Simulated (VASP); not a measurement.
Wanted: the native input for a VASP 6.6.1 run.

```yaml
Task: relaxation of cell and atoms
Functional: PBE
Potentials_or_basis: VASP PAW PBE potentials, release 64 (Mg, Re)
Cutoff: 600 eV
k_mesh: 7 × 7 × 4
Occupations: gaussian, width 0.2 eV
Spin: no spin polarisation
Dipole_correction: no
Further_INCAR_settings: ALGO = Normal; EDIFF = 1e-07; IBRION = 2; EDIFFG = -0.08; NSW = 36; ISIF = 3
```

The structure of MgRe lies in POSCAR:

```
MgRe
1.0
    3.1038185200      0.0000000000      0.0000000000
   -1.5519092600      2.6879856900      0.0000000000
    0.0000000000      0.0000000000      4.5642120600
Mg Re
1 1
Direct
    0.0000000000      0.0000000000      0.0000000000
    0.0000000000      0.0000000000      0.5000000000
```

The cell was generated, and may not be a known phase.

One way to write it, as run:

INCAR

```
SYSTEM = MgRe
ALGO     = Normal         ! electronic algorithm
EDIFF    = 1E-7           ! SCF threshold, eV
EDIFFG   = -0.08          ! ionic threshold
ENCUT    = 600            ! plane-wave cutoff, eV
GGA      = PE             ! functional
GGA_COMPAT= .FALSE.      
IBRION   = 2              ! ionic algorithm
ISIF     = 3              ! what is computed and relaxed
ISMEAR   = 0              ! smearing method
LASPH    = .TRUE.         ! aspherical terms in the spheres
LCHARG   = .FALSE.        ! write CHGCAR
LREAL    = .FALSE.        ! projectors in reciprocal space
LWAVE    = .FALSE.        ! write WAVECAR
NELM     = 120            ! most SCF steps
NELMIN   = 4            
NSW      = 36             ! ionic steps
PREC     = Accurate       ! precision mode
SIGMA    = 0.2            ! smearing width, eV
```

KPOINTS

```
k-points
0
G
  7 7 4
  0 0 0
```

Potentials or basis: VASP PAW PBE potentials, release 64 (Mg, Re).

Command:

```console
$ cat potpaw_PBE.64/Mg/POTCAR potpaw_PBE.64/Re/POTCAR > POTCAR
$ mpirun -np 1 vasp_std > vasp.out
```

It gave:

- Relaxed volume: 17.42 Å³/atom
- Relaxed cell: a = 2.764 Å, b = 2.764 Å, c = 5.268 Å, α = 90.00°, β = 90.00°, γ = 120.00°
- Space group after relaxing (to 0.1 Å): P6/mmm (No. 191)
- Energy gained by relaxing: 976.1 meV/atom
- Ionic steps: 6
- Pressure after relaxing: 0.0 GPa
- Band gap on the k mesh: zero (an odd number of electrons rules out a gap without spin polarisation)

Caveat: a cell axis changed by over 15 % at a fixed basis, so the end point is rough; spin-orbit coupling is left out, which moves the levels of the heavy elements.

Wall time 51 s on 1 thread of Intel Xeon 8481C, with other jobs on the host, peak memory 0.18 GiB.
